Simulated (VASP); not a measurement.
Set up this calculation in VASP 6.6.1, as the native input.

| Item | Value |
| --- | --- |
| Task | relaxation of the atoms |
| Functional | PBEsol |
| Potentials or basis | VASP PAW PBE potentials, release 64 (Al, Ga_d) |
| Cutoff | 520 eV |
| k mesh | 3 × 3 × 3 |
| Occupations | gaussian, width 0.15 eV |
| Spin | no spin polarisation |
| Dipole correction | no |
| Further INCAR settings | LREAL = Auto; ALGO = Normal; EDIFF = 1e-06; IBRION = 2; EDIFFG = -0.03; NSW = 80 |

The structure of Al30Ga (a cell with a defect) lies in POSCAR:

```
Al30Ga
1.0
    8.1000000000      0.0000000000      0.0000000000
    0.0000000000      8.1000000000      0.0000000000
    0.0000000000      0.0000000000      8.1000000000
Al Ga
30 1
Direct
    0.5000000000      0.0000000000      0.0000000000
    0.7500000000      0.0000000000      0.2500000000
    0.2500000000      0.2500000000      0.0000000000
    0.5000000000      0.5000000000      0.0000000000
    0.7500000000      0.7500000000      0.0000000000
    0.2500000000      0.0000000000      0.2500000000
    0.5000000000      0.2500000000      0.2500000000
    0.7500000000      0.5000000000      0.2500000000
    0.5000000000      0.0000000000      0.5000000000
    0.7500000000      0.2500000000      0.5000000000
    0.7500000000      0.0000000000      0.7500000000
    0.0000000000      0.5000000000      0.0000000000
    0.2500000000      0.7500000000      0.0000000000
    0.0000000000      0.2500000000      0.2500000000
    0.2500000000      0.5000000000      0.2500000000
    0.5000000000      0.7500000000      0.2500000000
    0.0000000000      0.0000000000      0.5000000000
    0.2500000000      0.2500000000      0.5000000000
    0.5000000000      0.5000000000      0.5000000000
    0.7500000000      0.7500000000      0.5000000000
    0.2500000000      0.0000000000      0.7500000000
    0.5000000000      0.2500000000      0.7500000000
    0.7500000000      0.5000000000      0.7500000000
    0.0000000000      0.7500000000      0.2500000000
    0.0000000000      0.5000000000      0.5000000000
    0.2500000000      0.7500000000      0.5000000000
    0.0000000000      0.2500000000      0.7500000000
    0.2500000000      0.5000000000      0.7500000000
    0.5000000000      0.7500000000      0.7500000000
    0.0000000000      0.7500000000      0.7500000000
    1.0000000000      0.0000000000      0.0000000000
```

The input as run:

INCAR

```
SYSTEM = Al30Ga
PREC = Accurate
ENCUT = 520
EDIFF = 1E-6
ISMEAR = 0
SIGMA = 0.15
LREAL = Auto
LASPH = .True.
NELM = 80
ALGO = Normal
ISIF = 2
LWAVE = .False.
LCHARG = .False.
GGA = PS
IBRION = 2
NSW = 80
EDIFFG = -0.03
KPAR = 4
```

KPOINTS

```
Automatic mesh
0
Gamma
  3 3 3
  0 0 0
```

Potentials or basis: VASP PAW PBE potentials, release 64 (Al, Ga_d).

The run is started by

```console
$ cat potpaw_PBE.64/Al/POTCAR potpaw_PBE.64/Ga_d/POTCAR > POTCAR
$ mpirun -np 4 vasp_std > vasp.out
```

It gave:

```json
{"Energy gained by relaxing": "1.0 meV/atom", "Ionic steps": "6", "Pressure after relaxing": "-2.5 GPa", "Largest force after relaxing": "0.022 eV/Å", "Band gap on the k mesh": "zero (an odd number of electrons rules out a gap without spin polarisation)"}
```

Caveat: the PAW data sets were made with another functional, which shifts forces and pressure a little.

It took 3.3 min on 4 MPI ranks on Intel(R) Xeon(R) 6975P-C (Granite Rapids), with other jobs on the host, peak memory 0.65 GiB a rank.
